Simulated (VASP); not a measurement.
Input of a VASP 6.6.1 run:

Contents of INCAR:

```
SYSTEM = Al2GaN3
ALGO = Normal
EDIFF = 1E-6
ENCUT = 520
GGA = PE
ISIF = 2
ISMEAR = 0
LASPH = .TRUE.
LCHARG = .FALSE.
LREAL = .FALSE.
LWAVE = .FALSE.
NBANDS = 26
NELM = 80
PREC = Accurate
SIGMA = 0.1
```

File KPOINTS:

```
k-points
0
G
  8 8 8
  0 0 0
```

File POSCAR:

```
Al2GaN3
1.0
   -1.4634963808      1.4634963808      6.2172211131
    1.4634963808     -1.4634963808      6.2172211131
    1.4634963808      1.4634963808     -6.2172211131
Al Ga N
2 1 3
Direct
    0.8322582465      0.8322582465      0.0000000000
    0.1677417535      0.1677417535      0.0000000000
    0.5000000000      0.5000000000      0.0000000000
    0.6695950694      0.6695950694      0.0000000000
    0.3304049306      0.3304049306      0.0000000000
    0.0000000000      0.0000000000      0.0000000000
```

Potentials or basis: VASP PAW PBE potentials, release 64 (Al, Ga_d, N).

Command:

```bash
$ cat potpaw_PBE.64/Al/POTCAR potpaw_PBE.64/Ga_d/POTCAR potpaw_PBE.64/N/POTCAR > POTCAR
$ mpirun -np 1 vasp_std > vasp.out
```

Task: Predict the band gap on the k mesh.

Result: 2.53 eV (least direct gap 3.29 eV).

Task: Predict the pressure.

Result: 0.2 GPa.

Task: Estimate the largest force.

Result: 0.028 eV/Å.

Forces on the atoms (eV/Å):
```
Al   0.000  0.000  0.003
Al   0.000  0.000 -0.003
Ga   0.000  0.000  0.000
N    0.000  0.000  0.028
N    0.000  0.000 -0.028
N    0.000  0.000  0.000
```

A k mesh can miss the band edges.

The PBE single point behind this (6 atoms in its input) took 2.4 min of wall time on one MPI rank of Intel Xeon 6975P-C (Granite Rapids). The host was shared, so the time is rough.
